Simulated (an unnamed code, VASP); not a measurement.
Two plane-wave programs on TiAl

Contents of INCAR:

```
PREC = Accurate ; ENCUT = 520
EDIFF = 1E-6 ; ISMEAR = 0
SIGMA = 0.15 ; LREAL = F
LASPH = T ; NELM = 100
ALGO = Fast ; ISIF = 2
LWAVE = F ; LCHARG = F
NBANDS = 14
```

KPOINTS

```
Automatic mesh
0
Gamma
  16 16 16
```

Contents of POSCAR:

```
TiAl
1.0
    2.9027815771      0.0000000000      0.0000000000
    0.0000000000      2.9027815771      0.0000000000
    0.0000000000      0.0000000000      4.0528636380
Ti Al
1 1
Direct
    0.0000000000      0.0000000000      0.0000000000
    0.5000000000      0.5000000000      0.5000000000
```

Input for the unnamed code:

```yaml
crystal:
  lattice:
    - [2.9027815771, 0.0, 0.0]
    - [0.0, 2.9027815771, 0.0]
    - [0.0, 0.0, 4.052863638]
  atoms:
    - { symbol: Ti, position: [0.0, 0.0, 0.0] }
    - { symbol: Al, position: [0.5, 0.5, 0.5] }
basis:
  ecutwfc: 520.0
kpoints:
  mp_grid: { grid: [16, 16, 16] }
hamiltonian:
  xc: lda
  pseudopotentials: { kind: paw, paw: { folder: soft_1 } }
scf:
  occupations: { method: gaussian, width: 0.15 }
output:
  forces: true
  stress: true
  eigenvalues: true
```

Alike in both runs: task single point; functional LDA; k mesh 16 × 16 × 16; occupations gaussian, width 0.15 eV; no spin polarisation.

|  | VASP | unnamed code |
| --- | --- | --- |
| version | VASP 6.6.1 | unnamed code |
| potentials or method | VASP PAW LDA potentials, release 64 (Ti_sv, Al) | scalar-relativistic, plane waves, PAW |
| plane-wave cutoff (eV) | 520 | 520 |
| valence electrons in the cell | 15 | 15 |

```csv
,VASP,unnamed code,unnamed code less VASP
gap on the k mesh at the Fermi level (eV),none,none,-
pressure (GPa),-11.1,-11.3,-0.14
"traceless stress, the component that is largest in VASP (GPa)",1.69,1.69,-0.001
```

The unnamed code warns that its potentials were made for another functional, while VASP's fit it. LDA's correlation is that of Perdew and Zunger in VASP and of Perdew and Wang (1992) in the unnamed code. A gap of «none» marks a metal or a gap that the smearing closes.

Run times:

- unnamed code: 3.4 s of wall time on 1 thread of an AMD EPYC 9R45 (Zen 5), started by `dft run input.yaml --threads 1 --pin off --max-ram 2048MiB --backend cpu --events-out ev --progress --plain --runs-dir out`.

Each time is that of a single run on a host shared with other jobs, which can slow it. A time includes anything else that the run computed. The unnamed code was a development build. These times show the scale of the cost.
